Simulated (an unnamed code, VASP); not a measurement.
Two plane-wave programs on GdMn

```
Gd Mn
1.0
     3.56237    0.00000    0.00000
     0.00000    3.56237    0.00000
     0.00000    0.00000    3.56237
Gd Mn
1 1
Direct
  0.00000 0.00000 0.00000
  0.50000 0.50000 0.50000
```

Alike in both runs: task single point; functional PBE; k mesh 8 × 8 × 8; occupations tetrahedron; collinear spin; Hubbard terms Gd f U = 6.0 eV.

|  | VASP | unnamed code |
| --- | --- | --- |
| version | VASP 6.6.1 | unnamed code |
| potentials or method | VASP PAW PBE potentials, release 64 (Gd, Mn_pv) | scalar-relativistic, plane waves, PAW |
| plane-wave cutoff (eV) | 520 | 420 |
| valence electrons in the cell | 31 | 33 |

The unnamed code gave:

```
gap on the k mesh at the Fermi level (eV)                     : none
pressure (GPa)                                                : 0.0
net moment per atom (μB)                                      : 2.06
size of the moment on the site where the two differ most (μB) : 7.35
```

Task: What did VASP give for the same quantities?

Result: gap on the k mesh at the Fermi level (eV): none; pressure (GPa): 0.2; net moment per atom (μB): 2.05; size of the moment on the site where the two differ most (μB): 7.11.

Site moments also hang on the region over which each program counts them. The programs project onto different local orbitals, so the same U acts differently, and such runs can settle in different states. A gap of «none» marks a metal or a gap that the smearing closes. VASP's potentials hold 31 valence electrons a cell and the unnamed code's 33, so a difference there can come from the potentials and not from the codes. The unnamed code's warnings: band table not solved further, filled band counts differ across k points, stability check not made, tetrahedron derivatives may miss energy slope.

Spin-orbit coupling is off throughout.

Time and hardware:

|  | VASP | unnamed code |
| --- | --- | --- |
| wall time | not given | 6.2 s |
| run on | 1 core | 2 threads |
| processor | virtual AMD Turin | Arm Neoverse V2 |
| launch command | `mpirun -np 1 vasp_std > vasp.out` | `dft run input.yaml --threads 2 --pin off --max-ram 2662MiB --backend cpu --events-out ev --progress --plain --runs-dir out` |

Each run was timed once on a shared host, so it is rough. A run may also have computed things that aren't shown. The unnamed code was a development build.
